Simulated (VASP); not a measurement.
# Mg3C (P6_3/mcm) in VASP: a series of runs

Mg3C is run at these levels: PBE; tasks: relaxation of cell and atoms, single point.

All numbers are computed with VASP 6.6.1; they aren't measurements. Logs are shortened: lines on timing, memory, paths and dates and some standing lists are left out, and cuts for length are marked.

### Step 1. The cell of the first run

The structure is hexagonal, space group P6_3/mcm (No. 193). The conventional cell has a = 5.877 Å, b = 5.877 Å, c = 5.722 Å, α = 90.00°, β = 90.00°, γ = 120.00°. Within 2.8 Å of Mg (site symmetry m2m) lie 2 C at 2.09 Å and 2 Mg at 2.65 Å. C (site symmetry -3m) has 6 Mg at 2.09 Å and 2 C at 2.86 Å within 2.9 Å.

### Step 2. Relaxation of cell and atoms, PBE

Input file INCAR:

```
SYSTEM = Mg3C
PREC = Accurate ; ENCUT = 600
EDIFF = 1E-7 ; ISMEAR = 0
SIGMA = 0.1 ; LREAL = .FALSE.
LASPH = .TRUE. ; NELM = 120
ALGO = Normal ; ISIF = 3
LWAVE = .FALSE. ; LCHARG = .FALSE.
GGA = PE ; IBRION = 2
NSW = 90 ; EDIFFG = -0.04
GGA_COMPAT = .FALSE. ; NELMIN = 4
```

Input file KPOINTS:

```
regular mesh
0
G
  3 3 4
  0 0 0
```

Input file POSCAR:

```
Mg3C
1.0
    5.8773580868      0.0000000000      0.0000000000
   -2.9386790434      5.0899414103      0.0000000000
    0.0000000000      0.0000000000      5.7220945023
Mg C
6 2
Direct
    0.2600000000      0.0000000000      0.2500000000
    0.2600000000      0.2600000000      0.7500000000
    0.0000000000      0.2600000000      0.2500000000
    0.7400000000      0.0000000000      0.7500000000
    0.7400000000      0.7400000000      0.2500000000
    0.0000000000      0.7400000000      0.7500000000
    0.0000000000      0.0000000000      0.0000000000
    0.0000000000      0.0000000000      0.5000000000
```

Potentials or basis: VASP PAW PBE potentials, release 64 (Mg, C).

Started as:

```console
$ cat potpaw_PBE.64/Mg/POTCAR potpaw_PBE.64/C/POTCAR > POTCAR
$ mpirun -np 1 vasp_std > vasp.out
```

OUTCAR:

```text
SYSTEM = Mg3C
   PREC = Accurate
   ENCUT = 600
   EDIFF = 1E-7
   ISMEAR = 0
   LREAL = .FALSE.
   LASPH = .TRUE.
   NELM = 120
   ISIF = 3
   GGA = PE
   IBRION = 2
   NSW = 90
   EDIFFG = -0.04
   NELMIN = 4

 ion  position               nearest neighbor table
   1  0.260  0.000  0.250-   7 2.09   8 2.09   3 2.65   5 2.65   6 3.24   2 3.24   6 3.24   2 3.24

   2  0.260  0.260  0.750-   7 2.09   8 2.09   6 2.65   4 2.65   1 3.24   1 3.24   3 3.24   3 3.24

   3  0.000  0.260  0.250-   7 2.09   8 2.09   5 2.65   1 2.65   4 3.24   4 3.24   2 3.24   2 3.24

   4  0.740  0.000  0.750-   7 2.09   8 2.09   2 2.65   6 2.65   5 3.24   3 3.24   3 3.24   5 3.24

   5  0.740  0.740  0.250-   7 2.09   8 2.09   3 2.65   1 2.65   4 3.24   4 3.24   6 3.24   6 3.24

   6  0.000  0.740  0.750-   7 2.09   8 2.09   2 2.65   4 2.65   1 3.24   1 3.24   5 3.24   5 3.24

   7  0.000  0.000  0.000-   2 2.09   3 2.09   5 2.09   6 2.09   1 2.09   4 2.09
   8  0.000  0.000  0.500-   2 2.09   3 2.09   5 2.09   6 2.09   1 2.09   4 2.09

  LATTYP: Found a hexagonal cell.
 ALAT       =     5.8773580868
 C/A-ratio  =     0.9735827591

  Lattice vectors:

 A1 = (   5.8773580868,   0.0000000000,   0.0000000000)
 A2 = (  -2.9386790434,   5.0899414103,   0.0000000000)
 A3 = (   0.0000000000,   0.0000000000,   5.7220945023)

Analysis of symmetry for initial positions (statically):
=====================================================================
 Subroutine PRICEL returns:
 Original cell was already a primitive cell.

 Routine SETGRP: Setting up the symmetry group for a
 hexagonal supercell.

 Subroutine GETGRP returns: Found 24 space group operations
 (whereof 12 operations were pure point group operations)
 out of a pool of 24 trial point group operations.

The static configuration has the point symmetry D_3d.
 The point group associated with its full space group is D_6h.

Analysis of symmetry for dynamics (positions and initial velocities):
=====================================================================
 Subroutine PRICEL returns:
 Original cell was already a primitive cell.

 Routine SETGRP: Setting up the symmetry group for a
 hexagonal supercell.

 Subroutine GETGRP returns: Found 24 space group operations
 (whereof 12 operations were pure point group operations)
 out of a pool of 24 trial point group operations.

The dynamic configuration has the point symmetry D_3d.
 The point group associated with its full space group is D_6h.

 Subroutine INISYM returns: Found 24 space group operations
 (whereof 12 operations are pure point group operations),
 and found     1 'primitive' translations

----------------------------------------------------------------------------------------

                                     Primitive cell

  volume of cell :     171.1788

  direct lattice vectors                    reciprocal lattice vectors
     5.877358087  0.000000000  0.000000000     0.170144474  0.098232958  0.000000000
    -2.938679043  5.089941410  0.000000000     0.000000000  0.196465916  0.000000000
     0.000000000  0.000000000  5.722094502     0.000000000  0.000000000  0.174761182

  length of vectors
     5.877358087  5.877358087  5.722094502     0.196465916  0.196465916  0.174761182

  position of ions in fractional coordinates (direct lattice)
     0.260000000  0.000000000  0.250000000
     0.260000000  0.260000000  0.750000000
     0.000000000  0.260000000  0.250000000
     0.740000000  0.000000000  0.750000000
     0.740000000  0.740000000  0.250000000
     0.000000000  0.740000000  0.750000000
     0.000000000  0.000000000  0.000000000
     0.000000000  0.000000000  0.500000000

  ion indices of the primitive-cell ions
   primitive index   ion index
                 1           1
                 2           2
                 3           3
                 4           4
                 5           5
                 6           6
                 7           7
                 8           8

----------------------------------------------------------------------------------------

 KPOINTS: regular mesh

Automatic generation of k-mesh.
 Grid dimensions read from file:
 generate k-points for:    3    3    4

 Generating k-lattice:

  Cartesian coordinates                     Fractional coordinates (reciprocal lattice)
     0.056714825  0.032744319  0.000000000     0.333333333  0.000000000  0.000000000
     0.000000000  0.065488639  0.000000000     0.000000000  0.333333333  0.000000000
     0.000000000  0.000000000  0.043690296     0.000000000  0.000000000  0.250000000

  Length of vectors
     0.065488639  0.065488639  0.043690296

  Shift w.r.t. Gamma in fractional coordinates (k-lattice)
     0.000000000  0.000000000  0.000000000

 Subroutine IBZKPT returns following result:
 ===========================================

 Found      9 irreducible k-points:

 Following reciprocal coordinates:
            Coordinates               Weight
  0.000000  0.000000  0.000000      1.000000
  0.333333  0.000000  0.000000      6.000000
  0.333333  0.333333  0.000000      2.000000
  0.000000  0.000000  0.250000      2.000000
  0.333333  0.000000  0.250000     12.000000
  0.333333  0.333333  0.250000      4.000000
  0.000000  0.000000  0.500000      1.000000
  0.333333  0.000000  0.500000      6.000000
  0.333333  0.333333  0.500000      2.000000
   k-points           NKPTS =      9   k-points in BZ     NKDIM =      9   number of bands    NBANDS=     15
   number of dos      NEDOS =    301   number of ions     NIONS =      8
   total plane-waves  NPLWV = 110592
   dimension x,y,z NGX =    48 NGY =   48 NGZ =   48
   dimension x,y,z NGXF=    96 NGYF=   96 NGZF=   96
   ions per type =               6   2
   NGX,Y,Z   is equivalent  to a cutoff of  13.58, 13.58, 13.95 a.u.
   NGXF,Y,Z  is equivalent  to a cutoff of  27.15, 27.15, 27.89 a.u.
 SYSTEM =  Mg3C
   PREC   = accura    normal or accurate (medium, high low for compatibility)
   ISTART =      0    job   : 0-new  1-cont  2-samecut
   ICHARG =      2    charge: 1-file 2-atom 10-const
   ISPIN  =      1    spin polarized calculation?
   LNONCOLLINEAR =      F non collinear calculations
   LSORBIT =      F    spin-orbit coupling
   LASPH  =      T    aspherical Exc in radial PAW
   ENCUT  =  600.0 eV  44.10 Ry    6.64 a.u.  11.74 11.74 11.43*2*pi/ulx,y,z
   NELM   =    120;   NELMIN=  4; NELMDL= -5     # of ELM steps
   EDIFF  = 0.1E-06   stopping-criterion for ELM
   LREAL  =      F    real-space projection
   EDIFFG = -.4E-01   stopping-criterion for IOM
   NSW    =     90    number of steps for IOM
   IBRION =      2    ionic relax: 0-MD 1-quasi-New 2-CG
   NFREE  =      1    steps in history (QN), initial steepest desc. (CG)
   ISIF   =      3    stress and relaxation
   ISYM   =      2    0-nonsym 1-usesym 2-fastsym
   POTIM  = 0.5000    time-step for ionic-motion
   TEBEG  =    0.0;   TEEND  =   0.0 temperature during run
   PSTRESS=    0.0 pullay stress
   NELECT =      20.0000    total number of electrons
   NUPDOWN=      -1.0000    fix difference up-down
   EMIN   =  10.00;   EMAX   =-10.00  energy-range for DOS
   EFERMI =   0.00;   METHOD = LEGACY
   ISMEAR =     0;   SIGMA  =   0.10  broadening in eV -4-tet -1-fermi 0-gaus
   EFERMI_NEDOS =   21; number of points for ismear=-14 and -15
   IALGO  =     38    algorithm
   IMIX   =      4    mixing-type and parameters
     AMIX     =   0.40;   BMIX     =  1.00
     AMIX_MAG =   1.60;   BMIX_MAG =  1.00
  volume/ion in A,a.u.               =      21.40       144.40
  Fermi-wavevector in a.u.,A,eV,Ry     =   0.800328  1.512401  8.714877  0.640525
  Thomas-Fermi vector in A             =   1.907603
   LORBIT       =      0    0 simple, 1 ext, 2 COOP (PROOUT), +10 PAW based schemes
   GGA     = PE    functional components
   LHFCALC =     F    Hartree Fock is set to
   AEXX    =    0.0000 exact exchange contribution
   IVDW    =     0    specifies the selected vdW correction
   LEPSILON=     F    determine dielectric tensor
   LRPA    =     F    only Hartree local field effects (RPA)
 conjugate gradient relaxation of ions
 non-spin polarized calculation
 Gauss-broadening in eV      SIGMA  =   0.10
  energy-cutoff  :      600.00
  volume of cell :      171.18
 maximum number of plane-waves:      5746
 NGX is ok and might be reduce to    48
   NGX = 23   NGY = 23   NGZ = 23

--------------------------------------- Ionic step        1  -------------------------------------------

 number of electron      20.0000000 magnetization

 Free energy of the ion-electron system (eV)
  ---------------------------------------------------
  ext. energy  EPLUGINS =         0.00000000
  ---------------------------------------------------
  free energy    TOTEN  =       -22.22472982 eV

  energy without entropy =      -22.20283881  energy(sigma->0) =      -22.21378432

------------------------ aborting loop because EDIFF is reached ----------------------------------------

  FORCE on cell =-STRESS in cart. coord.  units (eV):
  Direction    XX          YY          ZZ          XY          YZ          ZX
  --------------------------------------------------------------------------------------
  -------------------------------------------------------------------------------------
  Total        5.0825751      5.0825751      7.8910980      0.0000000      0.0000000     -0.0000000
  in kB       47.5712348     47.5712348     73.8580876      0.0000000      0.0000000     -0.0000000
  external PRESSURE =      56.3335191 kB  Pullay stress =       0.0000000 kB
[... 107 lines left out ...]
  FREE ENERGIE OF THE ION-ELECTRON SYSTEM (eV)
  ---------------------------------------------------
  free  energy   TOTEN  =       -22.8482270976 eV

  energy  without entropy=      -22.8139324726  energy(sigma->0) =      -22.83107979

[... ionic steps 4 to 8 ...]

--------------------------------------- Ionic step        9  -------------------------------------------

 number of electron      19.9999999 magnetization

------------------------ aborting loop because EDIFF is reached ----------------------------------------

  FORCE on cell =-STRESS in cart. coord.  units (eV):
  Direction    XX          YY          ZZ          XY          YZ          ZX
  --------------------------------------------------------------------------------------
  -------------------------------------------------------------------------------------
  Total       -1.5235572     -1.5235572      0.3249478      0.0000000      0.0000000      0.0000000
  in kB      -16.5748961    -16.5748961      3.5351326      0.0000000      0.0000000      0.0000000
  external PRESSURE =      -9.8715532 kB  Pullay stress =       0.0000000 kB
[... 69 lines left out ...]
  energy  without entropy=      -23.9021788847  energy(sigma->0) =      -23.92134857

--------------------------------------- Ionic step       11  -------------------------------------------

 number of electron      19.9999999 magnetization

 Free energy of the ion-electron system (eV)
  ---------------------------------------------------
  ext. energy  EPLUGINS =         0.00000000
  ---------------------------------------------------
  free energy    TOTEN  =       -23.94596661 eV

  energy without entropy =      -23.90508788  energy(sigma->0) =      -23.92552724

 E-fermi :   2.7370     XC(G=0):  -8.8472

 val. band max:        2.7050543496   @ k =   0.3333   0.0000   0.5000
 cond. band min:       2.7803528246   @ k =   0.3333   0.3333   0.2500
 fundamental gap:      0.0752984750
 Fermi energy:         2.7369700754

 k-point     1 :       0.0000    0.0000    0.0000
  band No.  band energies     occupation
      1      -8.3381      2.00000
      2      -5.5830      2.00000
      3      -1.7067      2.00000
      4      -1.5592      2.00000
      5      -0.7055      2.00000
      6      -0.7055      2.00000
      7       1.6505      2.00000
      8       1.6505      2.00000
      9       2.4416      1.99997
     10       2.4416      1.99997
     11       2.7038      1.36147
     12       3.3637      0.00000
     13       3.5611      0.00000
     14       5.5515      0.00000
     15       7.1057      0.00000
[... 177 lines left out ...]
  FREE ENERGIE OF THE ION-ELECTRON SYSTEM (eV)
  ---------------------------------------------------
  free  energy   TOTEN  =       -23.9459666078 eV

  energy  without entropy=      -23.9050878759  energy(sigma->0) =      -23.92552724

 reached required accuracy - stopping structural energy minimisation
```

It took 11 min on 1 thread of Intel Xeon (Emerald Rapids), shared host; peak memory 0.34 GiB.

Results:

* Free energy: -23.9460 eV
* Relaxed volume: 18.39 Å³/atom
* Relaxed cell: a = 5.665 Å, b = 5.665 Å, c = 5.292 Å, α = 90.00°, β = 90.00°, γ = 120.00°
* Space group after relaxing (to 0.1 Å): P6_3/mcm (No. 193)
* Energy gained by relaxing: 215.2 meV/atom
* Ionic steps: 11
* Pressure after relaxing: 0.1 GPa
* Largest force after relaxing: 0.032 eV/Å
* Band gap on the k mesh: zero (bands 10 and 11 overlap by 0.57 eV)

Forces on the atoms (eV/Å):
```
Mg  -0.032  0.000  0.000
Mg  -0.016 -0.028  0.000
Mg   0.016 -0.028  0.000
Mg   0.032  0.000  0.000
Mg   0.016  0.028  0.000
Mg  -0.016  0.028  0.000
C    0.000  0.000  0.000
C    0.000  0.000  0.000
```

Stress tensor (GPa, compression positive):
```
 0.23  0.00  0.00
 0.00  0.23  0.00
 0.00  0.00 -0.12
```

The path:
```
step  energy change (eV)  largest force (eV/Å)  pressure (GPa)  volume (Å³)
   1              0.0000                1.9585            5.63       171.18
   2             -0.5628                0.0993           -3.88       190.49
   3             -0.6235                0.4533           -2.04       185.37
   4             -0.7837                0.5220           -1.95       179.79
   5             -1.3395                0.6375           -1.40       163.74
   6             -1.5440                0.1367            3.95       134.48
   7             -1.6936                0.2078            0.96       146.31
   8             -1.6961                0.1684            1.25       144.84
   9             -1.6600                0.4087           -0.99       147.27
  10             -1.7158                0.0614            0.33       145.73
  11             -1.7212                0.0321            0.12       147.10
```

Final structure:
```cif
data_structure
_symmetry_space_group_name_H-M 'P 1'
_symmetry_Int_Tables_number 1
_cell_length_a 5.6653
_cell_length_b 5.6653
_cell_length_c 5.2924
_cell_angle_alpha 90.000
_cell_angle_beta 90.000
_cell_angle_gamma 120.000
_cell_volume 147.10
loop_
_atom_site_label
_atom_site_type_symbol
_atom_site_fract_x
_atom_site_fract_y
_atom_site_fract_z
_atom_site_occupancy
Mg1 Mg 0.31198 0.00000 0.25000 1
Mg2 Mg 0.31198 0.31198 0.75000 1
Mg3 Mg 0.00000 0.31198 0.25000 1
Mg4 Mg 0.68802 0.00000 0.75000 1
Mg5 Mg 0.68802 0.68802 0.25000 1
Mg6 Mg 0.00000 0.68802 0.75000 1
C1 C 0.00000 0.00000 0.00000 1
C2 C 0.00000 0.00000 0.50000 1
```

Caveat: the k points lie up to 0.43 Å⁻¹ apart in the final cell, too coarse for converged energies and pressures of a metal.

### Step 3. Single point, PBE

This run uses another cell than the first one, of 18.65 Å³/atom.

Input file INCAR:

```
ALGO = Normal ; EDIFF = 1E-6
ENCUT = 600 ; GGA = PE
GGA_COMPAT = False ; ISIF = 2
ISMEAR = 0 ; LASPH = True
LCHARG = False ; LREAL = False
LWAVE = False ; NBANDS = 20
NELM = 120 ; PREC = Accurate
SIGMA = 0.1
```

Input file KPOINTS:

```
k-points
0
Gamma
  3 3 4
```

Input file POSCAR:

```
Mg3C
1.0
    5.7051844073      0.0000000000      0.0000000000
   -2.8525922037      4.9408346300      0.0000000000
    0.0000000000      0.0000000000      5.2918086457
Mg C
6 2
Direct
    0.3098915640      0.0000000000      0.2500000000
    0.3098915640      0.3098915640      0.7500000000
    0.0000000000      0.3098915640      0.2500000000
    0.6901084360      0.0000000000      0.7500000000
    0.6901084360      0.6901084360      0.2500000000
    0.0000000000      0.6901084360      0.7500000000
    0.0000000000      0.0000000000      0.0000000000
    0.0000000000      0.0000000000      0.5000000000
```

Potentials or basis: VASP PAW PBE potentials, release 64 (Mg, C).

Started as:

```console
$ cat potpaw_PBE.64/Mg/POTCAR potpaw_PBE.64/C/POTCAR > POTCAR
$ mpirun -np 1 vasp_std > vasp.out
```

It took 1.9 min on 1 thread of Intel Xeon 8481C, shared host; peak memory 0.3 GiB.

The run converged. Its results:

| Property | Result |
| --- | --- |
| Free energy | -23.9430 eV |
| Pressure | -0.2 GPa |
| Largest force | 0.005 eV/Å |
| Band gap on the k mesh | zero (bands 10 and 11 overlap by 0.62 eV) |

Forces on the atoms (eV/Å):
```
Mg  -0.005  0.000  0.000
Mg  -0.003 -0.004  0.000
Mg   0.003 -0.004  0.000
Mg   0.005  0.000  0.000
Mg   0.003  0.004  0.000
Mg  -0.003  0.004  0.000
C    0.000  0.000  0.000
C    0.000  0.000  0.000
```

Levels at points of the mesh, in eV from the Fermi level:
| k point | band 8 | band 9 | band 10 | band 11 | band 12 | band 13 |
| --- | --- | --- | --- | --- | --- | --- |
| (0.00, 0.00, 0.00) | -1.09 | -0.30 | -0.30 | 0.01 | 0.68 | 0.88 |
| (0.00, 0.00, 0.50) | -2.51 | -0.83 | -0.83 | 1.04 | 1.04 | 1.04 |

Caveat: the k points lie up to 0.42 Å⁻¹ apart, too coarse for converged energies and pressures of a metal.

The gap in the log of VASP goes by the Fermi energy; the results here count the filled bands.